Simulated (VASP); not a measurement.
A run of VASP 6.6.1:

INCAR

```
SYSTEM = Cu27O
ALGO     = Normal         ! electronic algorithm
EDIFF    = 1E-6           ! SCF threshold, eV
ENCUT    = 520            ! plane-wave cutoff, eV
GGA      = PE             ! functional
ISIF     = 2              ! what is computed and relaxed
ISMEAR   = 1              ! smearing method
IVDW     = 12             ! dispersion correction
LASPH    = .TRUE.         ! aspherical terms in the spheres
LCHARG   = .FALSE.        ! write CHGCAR
LREAL    = Auto         
LUSENCCL = .FALSE.      
LWAVE    = .FALSE.        ! write WAVECAR
NBANDS   = 172            ! bands
NELM     = 80             ! most SCF steps
PREC     = Accurate       ! precision mode
SIGMA    = 0.1            ! smearing width, eV
```

File KPOINTS:

```
k-points
0
G
  4 4 1
  0 0 0
```

Contents of POSCAR:

```
Cu27O
1.0
    7.6579660000      0.0000000000      0.0000000000
    3.8289830000      6.6319930000      0.0000000000
    0.0000000000      0.0000000000     20.6684690000
Cu O
27 1
Direct
    0.1111110000      0.1111110000      0.1209570000
    0.4444440000      0.1111110000      0.1209570000
    0.7777780000      0.1111110000      0.1209570000
    0.1111110000      0.4444440000      0.1209570000
    0.4444440000      0.4444440000      0.1209570000
    0.7777780000      0.4444440000      0.1209570000
    0.1111110000      0.7777780000      0.1209570000
    0.4444440000      0.7777780000      0.1209570000
    0.7777780000      0.7777780000      0.1209570000
   -0.1111110000      0.2222220000      0.2217980000
    0.2222220000      0.2222220000      0.2217980000
    0.5555560000      0.2222220000      0.2217980000
   -0.1111110000      0.5555560000      0.2217980000
    0.2222220000      0.5555560000      0.2217980000
    0.5555560000      0.5555560000      0.2217980000
   -0.1111110000      0.8888890000      0.2217980000
    0.2222220000      0.8888890000      0.2217980000
    0.5555560000      0.8888890000      0.2217980000
   -0.0022604600     -0.0022643000      0.3201910400
    0.3393710400     -0.0121041300      0.3242490000
    0.6711797000     -0.0022601200      0.3201909600
   -0.0120789800      0.3393671800      0.3242632100
    0.3393852000      0.3393619100      0.3242531400
    0.6664416400      0.3337892000      0.3192667200
   -0.0022633000      0.6711999200      0.3201896500
    0.3337891300      0.6664304300      0.3192580200
    0.6664542800      0.6664347400      0.3192699900
    0.2222529100      0.2222027600      0.3761991200
```

Potentials or basis: VASP PAW PBE potentials, release 64 (Cu, O).

Command:

```bash
$ cat potpaw_PBE.64/Cu/POTCAR potpaw_PBE.64/O/POTCAR > POTCAR
$ mpirun -np 1 vasp_std > vasp.out
```

Hardware: 1 × NVIDIA H100 80GB with 1 thread of AMD EPYC 7R13 Processor (Zen 3) (shared host).

Question: Estimate the wall time of this run.

Answer: It took 14 min on 1 × NVIDIA H100 80GB with 1 thread of AMD EPYC 7R13 Processor (Zen 3) (shared host), peak memory 2.5 GiB. Counts: scf iterations 37, k points 10.
